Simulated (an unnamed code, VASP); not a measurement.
**Sn4Se3: VASP beside the unnamed code**

```
Sn Se
1.0
     4.28621    0.00000    0.00000
    -2.14311    3.71197    0.00000
     0.00000    0.00000   25.49904
Sn Se
4 3
Direct
  0.66667 0.33333 0.29441
  0.33333 0.66667 0.43160
  0.00000 0.00000 0.56840
  0.66667 0.33333 0.70559
  0.00000 0.00000 0.35505
  0.66667 0.33333 0.50000
  0.33333 0.66667 0.64495
```

Alike in both runs: functional PBE; k mesh 9 × 9 × 1; occupations gaussian, width 0.05 eV; no spin polarisation.

The unnamed code relaxed the structure, and its values are those at the end. VASP's run is a single point on that final structure, the one shown.

|  | VASP | unnamed code |
| --- | --- | --- |
| version | VASP 6.6.1 | unnamed code |
| potentials or method | VASP PAW PBE potentials, release 64 (Sn_d, Se) | scalar-relativistic, plane waves, PAW |
| plane-wave cutoff (eV) | 520 | 420 |
| valence electrons in the cell | 74 | 104 |

The unnamed code gave:

| Property | Result |
| --- | --- |
| gap on the k mesh at the Fermi level (eV) | none |
| rms of the force components (eV/Å) | 0.004 |

Q: What did VASP give for the same quantities?

A: gap on the k mesh at the Fermi level (eV): none; rms of the force components (eV/Å): 0.003.

A gap of «none» marks a metal or a gap that the smearing closes. VASP's potentials hold 74 valence electrons a cell and the unnamed code's 104, so a difference there can come from the potentials and not from the codes. The unnamed code's warnings: xc potential rough in thin density.

Time and hardware:

|  | VASP | unnamed code |
| --- | --- | --- |
| wall time | not given | 128 s |
| run on | 1 core | 1 thread |
| processor | virtual AMD Turin | AMD EPYC 7R43 (Zen 3) |
| launch command | `mpirun -np 1 vasp_std > vasp.out` | `dft run input.yaml --threads 1 --pin off --max-ram 2560MiB --backend cpu --events-out ev --progress --plain --runs-dir out` |

Each run was timed once on a host shared with other jobs, which can slow it. The unnamed code's time covers its whole relaxation, of 5 steps. The unnamed code was a development build.
